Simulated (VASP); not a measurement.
# GaS3 (Fm-3m) in VASP: notebook

GaS3 is run at these levels: PBE; tasks: relaxation of cell and atoms, single point.

Everything below comes from runs of VASP 6.6.1. Logs are shortened: lines on timing, memory, paths and dates and some standing lists are left out, and cuts for length are marked.

## Step 1: The cell of the first run

It takes space group Fm-3m (No. 225, cubic). The conventional cell has a = 6.425 Å, b = 6.425 Å, c = 6.425 Å, α = 90.00°, β = 90.00°, γ = 90.00°. Ga (site symmetry m-3m) has 14 S at 2.78 to 3.21 Å within 3.7 Å. Within 3.7 Å of S (site symmetry m-3m) lie 8 S at 2.78 Å and 6 Ga at 3.21 Å. Within 3.7 Å of S (site symmetry -43m) lie 4 Ga at 2.78 Å and 10 S at 2.78 to 3.21 Å.

The cell was generated, and may not be a known phase.

## Step 2: Relaxation of cell and atoms, PBE

Input file INCAR:

```
SYSTEM = GaS3
  ALGO = Normal
  EDIFF = 1E-7
  EDIFFG = -0.04
  ENCUT = 500
  GGA = PE
  GGA_COMPAT = .FALSE.
  IBRION = 2
  ISIF = 3
  ISMEAR = 0
  LASPH = .TRUE.
  LCHARG = .FALSE.
  LREAL = .FALSE.
  LWAVE = .FALSE.
  NELM = 120
  NELMIN = 4
  NSW = 90
  PREC = Accurate
  SIGMA = 0.1
```

Input file KPOINTS:

```
k-points
0
G
  6 6 6
  0 0 0
```

Input file POSCAR:

```
GaS3
1.0
    0.0000000000      3.2126153568      3.2126153568
    3.2126153568      0.0000000000      3.2126153568
    3.2126153568      3.2126153568      0.0000000000
Ga S
1 3
Direct
    0.0000000000      0.0000000000      0.0000000000
    0.5000000000      0.5000000000      0.5000000000
    0.7500000000      0.7500000000      0.7500000000
    0.2500000000      0.2500000000      0.2500000000
```

Potentials or basis: VASP PAW PBE potentials, release 64 (Ga_d, S).

Started as:

```console
> cat potpaw_PBE.64/Ga_d/POTCAR potpaw_PBE.64/S/POTCAR > POTCAR
> mpirun -np 1 vasp_std > vasp.out
```

OUTCAR:

```text
SYSTEM = GaS3
   EDIFF = 1E-7
   EDIFFG = -0.04
   ENCUT = 500
   GGA = PE
   IBRION = 2
   ISIF = 3
   ISMEAR = 0
   LASPH = .TRUE.
   LREAL = .FALSE.
   NELM = 120
   NELMIN = 4
   NSW = 90
   PREC = Accurate

 ion  position               nearest neighbor table
   1  0.000  0.000  0.000-   3 2.78   3 2.78   3 2.78   3 2.78   4 2.78   4 2.78   4 2.78   4 2.78

   2  0.500  0.500  0.500-   4 2.78   4 2.78   4 2.78   3 2.78   4 2.78   3 2.78   3 2.78   3 2.78

   3  0.750  0.750  0.750-   2 2.78   2 2.78   2 2.78   1 2.78   2 2.78   1 2.78   1 2.78   1 2.78

   4  0.250  0.250  0.250-   1 2.78   1 2.78   1 2.78   1 2.78   2 2.78   2 2.78   2 2.78   2 2.78

  LATTYP: Found a face centered cubic cell.
 ALAT       =     6.4252307136

  Lattice vectors:

 A1 = (   0.0000000000,   3.2126153568,   3.2126153568)
 A2 = (   3.2126153568,   0.0000000000,   3.2126153568)
 A3 = (   3.2126153568,   3.2126153568,   0.0000000000)

Analysis of symmetry for initial positions (statically):
=====================================================================
 Subroutine PRICEL returns:
 Original cell was already a primitive cell.

 Routine SETGRP: Setting up the symmetry group for a
 face centered cubic supercell.

 Subroutine GETGRP returns: Found 48 space group operations
 (whereof 48 operations were pure point group operations)
 out of a pool of 48 trial point group operations.

The static configuration has the point symmetry O_h .

Analysis of symmetry for dynamics (positions and initial velocities):
=====================================================================
 Subroutine PRICEL returns:
 Original cell was already a primitive cell.

 Routine SETGRP: Setting up the symmetry group for a
 face centered cubic supercell.

 Subroutine GETGRP returns: Found 48 space group operations
 (whereof 48 operations were pure point group operations)
 out of a pool of 48 trial point group operations.

The dynamic configuration has the point symmetry O_h .

 Subroutine INISYM returns: Found 48 space group operations
 (whereof 48 operations are pure point group operations),
 and found     1 'primitive' translations

----------------------------------------------------------------------------------------

                                     Primitive cell

  volume of cell :      66.3141

  direct lattice vectors                    reciprocal lattice vectors
     0.000000000  3.212615357  3.212615357    -0.155636435  0.155636435  0.155636435
     3.212615357  0.000000000  3.212615357     0.155636435 -0.155636435  0.155636435
     3.212615357  3.212615357  0.000000000     0.155636435  0.155636435 -0.155636435

  length of vectors
     4.543324208  4.543324208  4.543324208     0.269570212  0.269570212  0.269570212

  position of ions in fractional coordinates (direct lattice)
     0.000000000  0.000000000  0.000000000
     0.500000000  0.500000000  0.500000000
     0.750000000  0.750000000  0.750000000
     0.250000000  0.250000000  0.250000000

  ion indices of the primitive-cell ions
   primitive index   ion index
                 1           1
                 2           2
                 3           3
                 4           4

----------------------------------------------------------------------------------------

 KPOINTS: k-points

Automatic generation of k-mesh.
 Grid dimensions read from file:
 generate k-points for:    6    6    6

 Generating k-lattice:

  Cartesian coordinates                     Fractional coordinates (reciprocal lattice)
    -0.025939406  0.025939406  0.025939406     0.166666667  0.000000000  0.000000000
     0.025939406 -0.025939406  0.025939406     0.000000000  0.166666667  0.000000000
     0.025939406  0.025939406 -0.025939406     0.000000000  0.000000000  0.166666667

  Length of vectors
     0.044928369  0.044928369  0.044928369

  Shift w.r.t. Gamma in fractional coordinates (k-lattice)
     0.000000000  0.000000000  0.000000000

 Subroutine IBZKPT returns following result:
 ===========================================

 Found     16 irreducible k-points:

 Following reciprocal coordinates:
            Coordinates               Weight
  0.000000  0.000000  0.000000      1.000000
  0.166667  0.000000  0.000000      8.000000
  0.333333  0.000000  0.000000      8.000000
  0.500000  0.000000  0.000000      4.000000
  0.166667  0.166667  0.000000      6.000000
  0.333333  0.166667  0.000000     24.000000
[... 8 lines left out ...]
 -0.333333  0.333333  0.166667     24.000000
 -0.333333  0.500000  0.166667     12.000000
   k-points           NKPTS =     16   k-points in BZ     NKDIM =     16   number of bands    NBANDS=     19
   number of dos      NEDOS =    301   number of ions     NIONS =      4
   total plane-waves  NPLWV =  46656
   dimension x,y,z NGX =    36 NGY =   36 NGZ =   36
   dimension x,y,z NGXF=    72 NGYF=   72 NGZF=   72
   ions per type =               1   3
   NGX,Y,Z   is equivalent  to a cutoff of  13.17, 13.17, 13.17 a.u.
   NGXF,Y,Z  is equivalent  to a cutoff of  26.35, 26.35, 26.35 a.u.
 SYSTEM =  GaS3
   PREC   = accura    normal or accurate (medium, high low for compatibility)
   ISTART =      0    job   : 0-new  1-cont  2-samecut
   ICHARG =      2    charge: 1-file 2-atom 10-const
   ISPIN  =      1    spin polarized calculation?
   LNONCOLLINEAR =      F non collinear calculations
   LSORBIT =      F    spin-orbit coupling
   LASPH  =      T    aspherical Exc in radial PAW
   ENCUT  =  500.0 eV  36.75 Ry    6.06 a.u.   8.28  8.28  8.28*2*pi/ulx,y,z
   NELM   =    120;   NELMIN=  4; NELMDL= -5     # of ELM steps
   EDIFF  = 0.1E-06   stopping-criterion for ELM
   LREAL  =      F    real-space projection
   EDIFFG = -.4E-01   stopping-criterion for IOM
   NSW    =     90    number of steps for IOM
   IBRION =      2    ionic relax: 0-MD 1-quasi-New 2-CG
   NFREE  =      1    steps in history (QN), initial steepest desc. (CG)
   ISIF   =      3    stress and relaxation
   ISYM   =      2    0-nonsym 1-usesym 2-fastsym
   POTIM  = 0.5000    time-step for ionic-motion
   TEBEG  =    0.0;   TEEND  =   0.0 temperature during run
   PSTRESS=    0.0 pullay stress
   NELECT =      31.0000    total number of electrons
   NUPDOWN=      -1.0000    fix difference up-down
   EMIN   =  10.00;   EMAX   =-10.00  energy-range for DOS
   EFERMI =   0.00;   METHOD = LEGACY
   ISMEAR =     0;   SIGMA  =   0.10  broadening in eV -4-tet -1-fermi 0-gaus
   EFERMI_NEDOS =   21; number of points for ismear=-14 and -15
   IALGO  =     38    algorithm
   IMIX   =      4    mixing-type and parameters
     AMIX     =   0.40;   BMIX     =  1.00
     AMIX_MAG =   1.60;   BMIX_MAG =  1.00
  volume/ion in A,a.u.               =      16.58       111.88
  Fermi-wavevector in a.u.,A,eV,Ry     =   1.270555  2.401000 21.964007  1.614309
  Thomas-Fermi vector in A             =   2.403536
   LORBIT       =      0    0 simple, 1 ext, 2 COOP (PROOUT), +10 PAW based schemes
   GGA     = PE    functional components
   LHFCALC =     F    Hartree Fock is set to
   AEXX    =    0.0000 exact exchange contribution
   IVDW    =     0    specifies the selected vdW correction
   LEPSILON=     F    determine dielectric tensor
   LRPA    =     F    only Hartree local field effects (RPA)
 conjugate gradient relaxation of ions
 non-spin polarized calculation
 Gauss-broadening in eV      SIGMA  =   0.10
  energy-cutoff  :      500.00
  volume of cell :       66.31
 maximum number of plane-waves:      1700
 NGX is ok and might be reduce to    36

--------------------------------------- Ionic step        1  -------------------------------------------

 number of electron      31.0000008 magnetization

 Free energy of the ion-electron system (eV)
  ---------------------------------------------------
  ext. energy  EPLUGINS =         0.00000000
  ---------------------------------------------------
  free energy    TOTEN  =       -12.83841159 eV

  energy without entropy =      -12.83493845  energy(sigma->0) =      -12.83667502

------------------------ aborting loop because EDIFF is reached ----------------------------------------

  FORCE on cell =-STRESS in cart. coord.  units (eV):
  Direction    XX          YY          ZZ          XY          YZ          ZX
  --------------------------------------------------------------------------------------
  -------------------------------------------------------------------------------------
  Total       -0.1942326     -0.1942326     -0.1942326     -0.0000000     -0.0000000     -0.0000000
  in kB       -4.6927405     -4.6927405     -4.6927405     -0.0000000     -0.0000000     -0.0000000
  external PRESSURE =      -4.6927405 kB  Pullay stress =       0.0000000 kB

 VOLUME and BASIS-vectors are now :
 -----------------------------------------------------------------------------
  energy-cutoff  :      500.00
  volume of cell :       66.31
      direct lattice vectors                 reciprocal lattice vectors
     0.000000000  3.212615357  3.212615357    -0.155636435  0.155636435  0.155636435
     3.212615357  0.000000000  3.212615357     0.155636435 -0.155636435  0.155636435
     3.212615357  3.212615357  0.000000000     0.155636435  0.155636435 -0.155636435

 POSITION                                       TOTAL-FORCE (eV/Angst)
 -----------------------------------------------------------------------------------
      0.00000      0.00000      0.00000        -0.000000      0.000000     -0.000000
      3.21262      3.21262      3.21262        -0.000000     -0.000000     -0.000000
      4.81892      4.81892      4.81892        -0.000000     -0.000000     -0.000000
      1.60631      1.60631      1.60631         0.000000      0.000000      0.000000
 -----------------------------------------------------------------------------------
    total drift:                               -0.000000      0.000000      0.000000

  FREE ENERGIE OF THE ION-ELECTRON SYSTEM (eV)
  ---------------------------------------------------
  free  energy   TOTEN  =       -12.8384115944 eV

  energy  without entropy=      -12.8349384477  energy(sigma->0) =      -12.83667502

--------------------------------------- Ionic step        2  -------------------------------------------

 number of electron      31.0000010 magnetization

 Free energy of the ion-electron system (eV)
  ---------------------------------------------------
  ext. energy  EPLUGINS =         0.00000000
  ---------------------------------------------------
  free energy    TOTEN  =       -12.83905496 eV

  energy without entropy =      -12.83580707  energy(sigma->0) =      -12.83743101

 E-fermi :   6.8471     XC(G=0): -11.1362

 val. band max:        6.7523586600   @ k =  -0.3333   0.5000   0.1667
 cond. band min:       6.9300370950   @ k =   0.5000   0.5000   0.0000
 fundamental gap:      0.1776784350
 Fermi energy:         6.8471472563

 k-point     1 :       0.0000    0.0000    0.0000
  band No.  band energies     occupation
      1      -8.9845      2.00000
      2      -7.7488      2.00000
      3      -7.7488      2.00000
      4      -7.7488      2.00000
      5      -7.7159      2.00000
      6      -7.7159      2.00000
[... 11 lines left out ...]
     18       5.5837      2.00000
     19      11.5635      0.00000

 k-point     2 :       0.1667    0.0000    0.0000
  band No.  band energies     occupation
      1      -8.7521      2.00000
      2      -7.7633      2.00000
      3      -7.7462      2.00000
      4      -7.7462      2.00000
      5      -7.7166      2.00000
      6      -7.7166      2.00000
[... 300 lines left out ...]
 k-point    16 :      -0.3333    0.5000    0.1667
  band No.  band energies     occupation
      1      -7.8329      2.00000
      2      -7.7742      2.00000
      3      -7.7694      2.00000
      4      -7.7276      2.00000
      5      -7.7140      2.00000
      6      -6.2712      2.00000
[... 11 lines left out ...]
     18       9.1068      0.00000
     19      12.2464      0.00000

------------------------ aborting loop because EDIFF is reached ----------------------------------------

  FORCE on cell =-STRESS in cart. coord.  units (eV):
  Direction    XX          YY          ZZ          XY          YZ          ZX
  --------------------------------------------------------------------------------------
  -------------------------------------------------------------------------------------
  Total        0.0113231      0.0113231      0.0113231      0.0000000      0.0000000      0.0000000
  in kB        0.2755027      0.2755027      0.2755027      0.0000000      0.0000000      0.0000000
  external PRESSURE =       0.2755027 kB  Pullay stress =       0.0000000 kB

 VOLUME and BASIS-vectors are now :
 -----------------------------------------------------------------------------
  energy-cutoff  :      500.00
  volume of cell :       65.85
      direct lattice vectors                 reciprocal lattice vectors
    -0.000000000  3.205089567  3.205089567    -0.156001881  0.156001881  0.156001881
     3.205089567 -0.000000000  3.205089567     0.156001881 -0.156001881  0.156001881
     3.205089567  3.205089567  0.000000000     0.156001881  0.156001881 -0.156001881

 POSITION                                       TOTAL-FORCE (eV/Angst)
 -----------------------------------------------------------------------------------
      6.41018      3.20509      3.20509         0.000000      0.000000      0.000000
      3.20509      3.20509      3.20509         0.000000      0.000000      0.000000
      4.80763      4.80763      4.80763         0.000000      0.000000      0.000000
      1.60254      1.60254      1.60254        -0.000000     -0.000000     -0.000000
 -----------------------------------------------------------------------------------
    total drift:                                0.000000      0.000000      0.000000

  FREE ENERGIE OF THE ION-ELECTRON SYSTEM (eV)
  ---------------------------------------------------
  free  energy   TOTEN  =       -12.8390549563 eV

  energy  without entropy=      -12.8358070656  energy(sigma->0) =      -12.83743101

 reached required accuracy - stopping structural energy minimisation
```

It took 41 s on 1 thread of Intel Xeon 8481C, shared host; peak memory 0.21 GiB.

What came out:

```
Free energy                           : -12.8391 eV
Relaxed volume                        : 16.46 Å³/atom
Relaxed cell                          : a = 4.533 Å, b = 4.533 Å, c = 4.533 Å, α = 60.00°, β = 60.00°, γ = 60.00°
Space group after relaxing (to 0.1 Å) : Fm-3m (No. 225)
Energy gained by relaxing             : 0.2 meV/atom
Ionic steps                           : 2
Pressure after relaxing               : 0.0 GPa
Band gap on the k mesh                : zero (an odd number of electrons rules out a gap without spin polarisation)
```

The path:
| step | energy change (eV) | largest force (eV/Å) | pressure (GPa) | volume (Å³) |
| --- | --- | --- | --- | --- |
| 1 | 0.0000 | 0.0000 | -0.47 | 66.31 |
| 2 | -0.0006 | 0.0000 | 0.03 | 65.85 |

Final structure:
```yaml
crystal:
  lattice:
    - [0.00000, 3.20509, 3.20509]
    - [3.20509, 0.00000, 3.20509]
    - [3.20509, 3.20509, 0.00000]
  atoms:
    - { symbol: Ga, position: [0.00000, 0.00000, 0.00000] }
    - { symbol: S, position: [0.50000, 0.50000, 0.50000] }
    - { symbol: S, position: [0.75000, 0.75000, 0.75000] }
    - { symbol: S, position: [0.25000, 0.25000, 0.25000] }
```

Caveat: an odd number of electrons without spin polarisation forces a metal; a magnetic or distorted state may lie lower.

## Step 3: Single point, PBE

This run uses another cell than the first one, of 16.47 Å³/atom.

Input file INCAR:

```
PREC = Accurate ; ENCUT = 500
EDIFF = 1E-6 ; ISMEAR = 0
SIGMA = 0.1 ; LREAL = False
LASPH = True ; NELM = 120
ALGO = Normal ; ISIF = 2
LWAVE = False ; LCHARG = False
GGA = PE ; NBANDS = 24
GGA_COMPAT = False
```

Input file KPOINTS:

```
Automatic mesh
0
Gamma
  6 6 6
```

Input file POSCAR:

```
GaS3
1.0
    0.0000000000      3.2054078026      3.2054078026
    3.2054078026      0.0000000000      3.2054078026
    3.2054078026      3.2054078026      0.0000000000
Ga S
1 3
Direct
    0.0000000000      0.0000000000      0.0000000000
    0.5000000000      0.5000000000      0.5000000000
    0.7500000000      0.7500000000      0.7500000000
    0.2500000000      0.2500000000      0.2500000000
```

Potentials or basis: VASP PAW PBE potentials, release 64 (Ga_d, S).

Started as:

```console
> cat potpaw_PBE.64/Ga_d/POTCAR potpaw_PBE.64/S/POTCAR > POTCAR
> mpirun -np 1 vasp_std > vasp.out
```

Wall time 33 s (1 thread of Intel Xeon 8481C, shared host); peak memory 0.2 GiB.

Results (log left out):

| Property | Result |
| --- | --- |
| Free energy | -12.8388 eV |
| Pressure | 0.0 GPa |
| Band gap on the k mesh | zero (an odd number of electrons rules out a gap without spin polarisation) |

Levels at points of the mesh, in eV from the Fermi level:
```
           k point  band 11  band 12  band 13  band 14  band 15  band 16  band 17  band 18  band 19  band 20
(0.00, 0.00, 0.00)    -3.75    -3.70    -3.70    -3.70    -1.98    -1.26    -1.26    -1.26     4.72     4.72
(0.50, 0.00, 0.00)    -4.82    -3.65    -3.65    -1.76    -0.69     0.61     0.61     1.98     4.02     4.02
(0.50, 0.50, 0.00)    -6.51    -1.40    -0.60    -0.60     0.08     0.62     0.62     0.80     5.52     6.43
```

Caveat: an odd number of electrons without spin polarisation forces a metal; a magnetic or distorted state may lie lower.

The gap in the log of VASP goes by the Fermi energy; the results here count the filled bands.